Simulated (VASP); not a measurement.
# Al16H3C in VASP: a series of runs

The runs below take Al16H3C through single point, with PBE+D3(BJ).

Everything below comes from runs of VASP 6.6.1. Logs are shortened: lines on timing, memory, paths and dates and some standing lists are left out, and cuts for length are marked.

## (1) The cell of the first run

The cell holds a slab with vacuum, 20 atoms: a = 5.632 Å, b = 5.632 Å, c = 25.347 Å, α = 90.00°, β = 90.00°, γ = 90.00°.

## (2) Single point, PBE+D3(BJ)

INCAR

```
SYSTEM = Al16H3C
PREC = Accurate
ENCUT = 520
EDIFF = 1E-6
ISMEAR = 0
SIGMA = 0.1
LREAL = Auto
LASPH = .TRUE.
NELM = 100
ALGO = Normal
ISIF = 2
LWAVE = .FALSE.
LCHARG = .FALSE.
LDIPOL = .TRUE.
IDIPOL = 3
DIPOL = 0.5 0.5 0.499
GGA = PE
IVDW = 12
NBANDS = 44
```

KPOINTS

```
Automatic mesh
0
G
  5 5 1
  0 0 0
```

POSCAR

```
Al16H3C
1.0
    5.6324246428      0.0000000000      0.0000000000
    0.0000000000      5.6324246428      0.0000000000
    0.0000000000      0.0000000000     25.3468904454
Al C H
16 1 3
Direct
    0.2500000000      0.2500000000      0.3353468552
    0.2500000000      0.7500000000      0.3353468552
    0.7500000000      0.2500000000      0.3353468552
    0.7500000000      0.7500000000      0.3353468552
    0.5000000000      0.5000000000      0.4139112391
    0.5000000000      0.0000000000      0.4139112391
    0.0000000000      0.5000000000      0.4139112391
    0.0000000000      0.0000000000      0.4139112391
    0.7479322857      0.7489499919      0.4964094674
    0.7479117387      0.2512597933      0.4964071814
    0.2500508020      0.7491416238      0.4964349844
    0.2500700335      0.2510669060      0.4964319998
    0.0008371911     -0.0000870839      0.5827921888
   -0.0024349058      0.5000221859      0.5735684842
    0.4997838016      0.0002531142      0.5735765382
    0.4982784367      0.5001786057      0.5790342609
    0.0070381261     -0.0007263175      0.6621033382
   -0.1748725916     -0.0071867024      0.6777520827
    0.1054426953     -0.1563763595      0.6764808066
    0.0945117679      0.1609780758      0.6766680284
```

Potentials or basis: VASP PAW PBE potentials, release 64 (Al, C, H).

On the command line:

```bash
> cat potpaw_PBE.64/Al/POTCAR potpaw_PBE.64/C/POTCAR potpaw_PBE.64/H/POTCAR > POTCAR
> mpirun -np 1 vasp_std > vasp.out
```

OUTCAR:

```text
SYSTEM = Al16H3C
   PREC = Accurate
   ENCUT = 520
   EDIFF = 1E-6
   ISMEAR = 0
   LREAL = Auto
   LASPH = .TRUE.
   NELM = 100
   ISIF = 2
   GGA = PE
   IVDW = 12
 IVDW          = 12

 ion  position               nearest neighbor table
   1  0.250  0.250  0.335-   2 2.82   3 2.82   2 2.82   3 2.82   7 2.82   8 2.82   5 2.82   6 2.82

   2  0.250  0.750  0.335-   1 2.82   4 2.82   1 2.82   4 2.82   7 2.82   8 2.82   5 2.82   6 2.82

   3  0.750  0.250  0.335-   1 2.82   4 2.82   4 2.82   1 2.82   7 2.82   8 2.82   5 2.82   6 2.82
[... 23 lines left out ...]
  15  0.500  0.000  0.574-  10 2.79   9 2.79  12 2.79  11 2.79  16 2.82  13 2.82  16 2.82  13 2.83

  16  0.498  0.500  0.579-  14 2.82  15 2.82  15 2.82  14 2.82  11 2.88  12 2.88   9 2.89  10 2.89

  17  0.007  0.999  0.662-  18 1.10  20 1.10  19 1.10  13 2.01
  18  0.825  0.993  0.678-  17 1.10
  19  0.105  0.844  0.676-  17 1.10
  20  0.095  0.161  0.677-  17 1.10

  LATTYP: Found a simple tetragonal cell.
 ALAT       =     5.6324246428
 C/A-ratio  =     4.5001739132

  Lattice vectors:

 A1 = (   5.6324246428,   0.0000000000,   0.0000000000)
 A2 = (   0.0000000000,   5.6324246428,   0.0000000000)
 A3 = (   0.0000000000,   0.0000000000,  25.3468904454)

Analysis of symmetry for initial positions (statically):
=====================================================================
 Subroutine PRICEL returns:
 Original cell was already a primitive cell.

 Routine SETGRP: Setting up the symmetry group for a
 simple tetragonal supercell.

 Subroutine GETGRP returns: Found  1 space group operations
 (whereof  1 operations were pure point group operations)
 out of a pool of 16 trial point group operations.

The static configuration has the point symmetry C_1 .

Analysis of symmetry for dynamics (positions and initial velocities):
=====================================================================
 Subroutine PRICEL returns:
 Original cell was already a primitive cell.

 Routine SETGRP: Setting up the symmetry group for a
 simple tetragonal supercell.

 Subroutine GETGRP returns: Found  1 space group operations
 (whereof  1 operations were pure point group operations)
 out of a pool of 16 trial point group operations.

The dynamic configuration has the point symmetry C_1 .

 Subroutine INISYM returns: Found  1 space group operations
 (whereof  1 operations are pure point group operations),
 and found     1 'primitive' translations

----------------------------------------------------------------------------------------

                                     Primitive cell

  volume of cell :     804.1100

  direct lattice vectors                    reciprocal lattice vectors
     5.632424643  0.000000000  0.000000000     0.177543432  0.000000000  0.000000000
     0.000000000  5.632424643  0.000000000     0.000000000  0.177543432  0.000000000
     0.000000000  0.000000000 25.346890445     0.000000000  0.000000000  0.039452571

  length of vectors
     5.632424643  5.632424643 25.346890445     0.177543432  0.177543432  0.039452571

  position of ions in fractional coordinates (direct lattice)
     0.250000000  0.250000000  0.335346855
     0.250000000  0.750000000  0.335346855
     0.750000000  0.250000000  0.335346855
     0.750000000  0.750000000  0.335346855
     0.500000000  0.500000000  0.413911239
     0.500000000  0.000000000  0.413911239
[... 12 lines left out ...]
     0.105442695  0.843623640  0.676480807
     0.094511768  0.160978076  0.676668028

  ion indices of the primitive-cell ions
   primitive index   ion index
                 1           1
                 2           2
                 3           3
                 4           4
                 5           5
                 6           6
[... 12 lines left out ...]
                19          19
                20          20

----------------------------------------------------------------------------------------

 KPOINTS: Automatic mesh

Automatic generation of k-mesh.
 Grid dimensions read from file:
 generate k-points for:    5    5    1

 Generating k-lattice:

  Cartesian coordinates                     Fractional coordinates (reciprocal lattice)
     0.035508686  0.000000000  0.000000000     0.200000000  0.000000000  0.000000000
     0.000000000  0.035508686  0.000000000     0.000000000  0.200000000  0.000000000
     0.000000000  0.000000000  0.039452571     0.000000000  0.000000000  1.000000000

  Length of vectors
     0.035508686  0.035508686  0.039452571

  Shift w.r.t. Gamma in fractional coordinates (k-lattice)
     0.000000000  0.000000000  0.000000000

 Subroutine IBZKPT returns following result:
 ===========================================

 Found     13 irreducible k-points:

 Following reciprocal coordinates:
            Coordinates               Weight
  0.000000  0.000000  0.000000      1.000000
  0.200000  0.000000  0.000000      2.000000
  0.000000  0.200000  0.000000      2.000000
  0.400000  0.000000  0.000000      2.000000
  0.000000  0.400000  0.000000      2.000000
  0.200000  0.200000  0.000000      2.000000
 -0.200000  0.200000  0.000000      2.000000
  0.400000  0.200000  0.000000      2.000000
 -0.200000  0.400000  0.000000      2.000000
 -0.400000  0.200000  0.000000      2.000000
  0.200000  0.400000  0.000000      2.000000
  0.400000  0.400000  0.000000      2.000000
 -0.400000  0.400000  0.000000      2.000000
   k-points           NKPTS =     13   k-points in BZ     NKDIM =     13   number of bands    NBANDS=     44
   number of dos      NEDOS =    301   number of ions     NIONS =     20
   total plane-waves  NPLWV = 338688
   dimension x,y,z NGX =    42 NGY =   42 NGZ =  192
   dimension x,y,z NGXF=    84 NGYF=   84 NGZF=  384
   ions per type =              16   1   3
   NGX,Y,Z   is equivalent  to a cutoff of  12.40, 12.40, 12.59 a.u.
   NGXF,Y,Z  is equivalent  to a cutoff of  24.79, 24.79, 25.19 a.u.
 SYSTEM =  Al16H3C
   PREC   = accura    normal or accurate (medium, high low for compatibility)
   ISTART =      0    job   : 0-new  1-cont  2-samecut
   ICHARG =      2    charge: 1-file 2-atom 10-const
   ISPIN  =      1    spin polarized calculation?
   LNONCOLLINEAR =      F non collinear calculations
   LSORBIT =      F    spin-orbit coupling
   LASPH  =      T    aspherical Exc in radial PAW
   ENCUT  =  520.0 eV  38.22 Ry    6.18 a.u.  10.47 10.47 47.13*2*pi/ulx,y,z
   NELM   =    100;   NELMIN=  2; NELMDL= -5     # of ELM steps
   EDIFF  = 0.1E-05   stopping-criterion for ELM
   LREAL  =      T    real-space projection
   EDIFFG = 0.1E-04   stopping-criterion for IOM
   NSW    =      0    number of steps for IOM
   IBRION =     -1    ionic relax: 0-MD 1-quasi-New 2-CG
   NFREE  =      0    steps in history (QN), initial steepest desc. (CG)
   ISIF   =      2    stress and relaxation
   ISYM   =      2    0-nonsym 1-usesym 2-fastsym
   POTIM  = 0.5000    time-step for ionic-motion
   TEBEG  =    0.0;   TEEND  =   0.0 temperature during run
   PSTRESS=    0.0 pullay stress
   NELECT =      55.0000    total number of electrons
   NUPDOWN=      -1.0000    fix difference up-down
   EMIN   =  10.00;   EMAX   =-10.00  energy-range for DOS
   EFERMI =   0.00;   METHOD = LEGACY
   ISMEAR =     0;   SIGMA  =   0.10  broadening in eV -4-tet -1-fermi 0-gaus
   EFERMI_NEDOS =   21; number of points for ismear=-14 and -15
   IALGO  =     38    algorithm
   IMIX   =      4    mixing-type and parameters
     AMIX     =   0.40;   BMIX     =  1.00
     AMIX_MAG =   1.60;   BMIX_MAG =  1.00
  volume/ion in A,a.u.               =      40.21       271.32
  Fermi-wavevector in a.u.,A,eV,Ry     =   0.669510  1.265191  6.098730  0.448244
  Thomas-Fermi vector in A             =   1.744747
   LORBIT       =      0    0 simple, 1 ext, 2 COOP (PROOUT), +10 PAW based schemes
   GGA     = PE    functional components
   LHFCALC =     F    Hartree Fock is set to
   AEXX    =    0.0000 exact exchange contribution
   IVDW    =    12    specifies the selected vdW correction
   LEPSILON=     F    determine dielectric tensor
   LRPA    =     F    only Hartree local field effects (RPA)
 non-spin polarized calculation
 Gauss-broadening in eV      SIGMA  =   0.10
  energy-cutoff  :      520.00
  volume of cell :      804.11
 maximum number of plane-waves:     21755
 NGX is ok and might be reduce to    42

 dipolmoment           0.000000      0.000000     -0.003177 electrons x Angstroem

 number of electron      55.0000000 magnetization

 dipolmoment           0.000000      0.000000      0.004598 electrons x Angstroem

 Free energy of the ion-electron system (eV)
  ---------------------------------------------------
  ext. energy  EPLUGINS =         0.00000000
  ---------------------------------------------------
  free energy    TOTEN  =       -76.01563557 eV

  energy without entropy =      -75.96354930  energy(sigma->0) =      -75.98959243

 E-fermi :  -0.1151     XC(G=0):  -4.3652

 val. band max:       -0.1410851068   @ k =   0.2000   0.0000   0.0000
 cond. band min:      -0.1109871215   @ k =   0.2000   0.0000   0.0000
 fundamental gap:      0.0300979853
 Fermi energy:        -0.1150774491

 k-point     1 :       0.0000    0.0000    0.0000
  band No.  band energies     occupation
      1     -12.5629      2.00000
      2     -10.8649      2.00000
      3      -9.5458      2.00000
      4      -7.3352      2.00000
      5      -6.3523      2.00000
      6      -6.3179      2.00000
[... 535 lines left out ...]
     38       2.1668      0.00000
     39       2.3575      0.00000
 [bands above 39 left out]

------------------------ aborting loop because EDIFF is reached ----------------------------------------

 vacuum level on the upper side and lower side of the slab       (xc-potential included)        -0.003        -0.025

 Edisp (eV)   -4.17233

 E8    (eV) :    -1.9038

  FORCE on cell =-STRESS in cart. coord.  units (eV):
  Direction    XX          YY          ZZ          XY          YZ          ZX
  --------------------------------------------------------------------------------------
  -------------------------------------------------------------------------------------
  Total      -7.30262    -7.31740     2.11138    -0.00286    -0.00099     0.01920
  in kB     -14.55037   -14.57981     4.20690    -0.00570    -0.00197     0.03826
  external pressure =       -8.31 kB  Pullay stress =        0.00 kB

 VOLUME and BASIS-vectors are now :
 -----------------------------------------------------------------------------
  energy-cutoff  :      520.00
  volume of cell :      804.11
      direct lattice vectors                 reciprocal lattice vectors
     5.632424643  0.000000000  0.000000000     0.177543432  0.000000000  0.000000000
     0.000000000  5.632424643  0.000000000     0.000000000  0.177543432  0.000000000
     0.000000000  0.000000000 25.346890445     0.000000000  0.000000000  0.039452571

 POSITION                                       TOTAL-FORCE (eV/Angst)
 -----------------------------------------------------------------------------------
      1.40811      1.40811      8.50000         0.010295     -0.005449     -0.266283
      1.40811      4.22432      8.50000         0.007787      0.004846     -0.265740
      4.22432      1.40811      8.50000        -0.005350      0.018682     -0.271414
      4.22432      4.22432      8.50000        -0.002841     -0.019284     -0.270891
      2.81621      2.81621     10.49136         0.006822     -0.000751      0.268466
      2.81621      0.00000     10.49136        -0.009819      0.001095      0.189029
[... 12 lines left out ...]
      0.59390      4.75165     17.14668         0.010466     -0.015215     -0.000389
      0.53233      0.90670     17.15143         0.009617      0.015803     -0.000417
 -----------------------------------------------------------------------------------
    total drift:                               -0.006230      0.001533      0.013921

  FREE ENERGIE OF THE ION-ELECTRON SYSTEM (eV)
  ---------------------------------------------------
  free  energy   TOTEN  =       -80.1879684086 eV

  energy  without entropy=      -80.1358821408  energy(sigma->0) =      -80.16192527

 vacuum level on the upper side and lower side of the slab         4.231         4.206
```

It took 7.6 min on 1 thread of AMD EPYC 9R45 (Zen 5), shared host; peak memory 0.8 GiB.

Results:

| Item | Value |
| --- | --- |
| Free energy | -80.1880 eV |
| Largest force | 0.423 eV/Å |
| Band gap on the k mesh | zero (an odd number of electrons rules out a gap without spin polarisation) |
| Dispersion energy per atom | -0.209 eV |

Forces on the atoms (eV/Å):
```
Al   0.010 -0.005 -0.266
Al   0.008  0.005 -0.266
Al  -0.005  0.019 -0.271
Al  -0.003 -0.019 -0.271
Al   0.007 -0.001  0.268
Al  -0.010  0.001  0.189
Al  -0.011  0.001  0.190
Al   0.001  0.000  0.423
Al  -0.001  0.000  0.001
Al  -0.001 -0.001  0.001
Al  -0.001  0.001  0.002
Al  -0.001  0.001  0.002
Al  -0.006  0.000 -0.013
Al  -0.003  0.000 -0.001
Al   0.003  0.000 -0.002
Al  -0.002  0.001  0.002
C    0.013 -0.002  0.013
H   -0.018 -0.001 -0.001
H    0.010 -0.015  0.000
H    0.010  0.016  0.000
```

Levels at points of the mesh, in eV from the Fermi level:
| k point | band 25 | band 26 | band 27 | band 28 | band 29 | band 30 | band 31 | band 32 |
| --- | --- | --- | --- | --- | --- | --- | --- | --- |
| (0.00, 0.00, 0.00) | -1.18 | -0.97 | -0.88 | -0.06 | 0.04 | 0.05 | 0.39 | 0.43 |

## (3) Single point, PBE+D3(BJ)

INCAR

```
SYSTEM = Al16H3C
  PREC = Accurate
  ENCUT = 520
  EDIFF = 1E-6
  ISMEAR = 0
  SIGMA = 0.1
  LREAL = Auto
  LASPH = .TRUE.
  NELM = 80
  ALGO = Normal
  ISIF = 2
  LWAVE = .FALSE.
  LCHARG = .FALSE.
  LDIPOL = .TRUE.
  IDIPOL = 3
  DIPOL = 0.5 0.5 0.499
  GGA = PE
  IVDW = 12
  NBANDS = 44
```

KPOINTS is that of step 2.

POSCAR

```
Al16H3C
1.0
    5.6324246428      0.0000000000      0.0000000000
    0.0000000000      5.6324246428      0.0000000000
    0.0000000000      0.0000000000     25.3468904454
Al C H
16 1 3
Direct
    0.2500000000      0.2500000000      0.3353468552
    0.2500000000      0.7500000000      0.3353468552
    0.7500000000      0.2500000000      0.3353468552
    0.7500000000      0.7500000000      0.3353468552
    0.5000000000      0.5000000000      0.4139112391
    0.5000000000      0.0000000000      0.4139112391
    0.0000000000      0.5000000000      0.4139112391
    0.0000000000      0.0000000000      0.4139112391
    0.7486862276      0.7486741061      0.4964299021
    0.7486432762      0.2512433640      0.4964172189
    0.2507765680      0.7490908272      0.4966473467
    0.2508475830      0.2507900846      0.4966368585
    0.0016270506      0.0001504466      0.5826607330
   -0.0019129419      0.4998031801      0.5737005747
    0.5018709499     -0.0001033610      0.5737374027
    0.4991654141      0.4998850586      0.5792047604
    0.0140428938      0.0014559603      0.6620275154
    0.1130626302      0.1574240967      0.6759937701
   -0.1669589558      0.0076268921      0.6781860781
    0.1026693106     -0.1600426699      0.6763042449
```

Potentials or basis: VASP PAW PBE potentials, release 64 (Al, C, H).

On the command line:

```bash
> cat potpaw_PBE.64/Al/POTCAR potpaw_PBE.64/C/POTCAR potpaw_PBE.64/H/POTCAR > POTCAR
> mpirun -np 1 vasp_std > vasp.out
```

Run time: 7.8 min. Hardware: 1 thread of AMD EPYC 9R45 (Zen 5), shared host; peak memory 0.8 GiB.

It converged, with:

| Item | Value |
| --- | --- |
| Free energy | -80.1882 eV |
| Largest force | 0.429 eV/Å |
| Band gap on the k mesh | zero (an odd number of electrons rules out a gap without spin polarisation) |
| Dispersion energy per atom | -0.209 eV |

Forces in eV/Å, atoms in the order of the input:
```
Al   0.006 -0.008 -0.265
Al   0.009  0.008 -0.266
Al  -0.002  0.020 -0.268
Al  -0.005 -0.020 -0.269
Al   0.009  0.001  0.275
Al  -0.014 -0.002  0.196
Al  -0.009 -0.001  0.197
Al   0.007  0.000  0.429
Al  -0.004 -0.003 -0.006
Al  -0.002  0.002 -0.006
Al   0.006 -0.003 -0.001
Al   0.003  0.003 -0.001
Al   0.004 -0.005  0.012
Al  -0.003  0.009 -0.004
Al   0.002 -0.002 -0.007
Al  -0.003  0.000 -0.005
C   -0.009  0.004 -0.026
H    0.011  0.016  0.004
H   -0.020  0.002  0.003
H    0.016 -0.023  0.006
```

Levels at points of the mesh, in eV from the Fermi level:
```
           k point  band 24  band 25  band 26  band 27  band 28  band 29  band 30  band 31  band 32  band 33
(0.00, 0.00, 0.00)    -1.18    -1.18    -0.97    -0.87    -0.06     0.04     0.04     0.38     0.43     0.74
```

The gap in the log of VASP goes by the Fermi energy; the results here count the filled bands.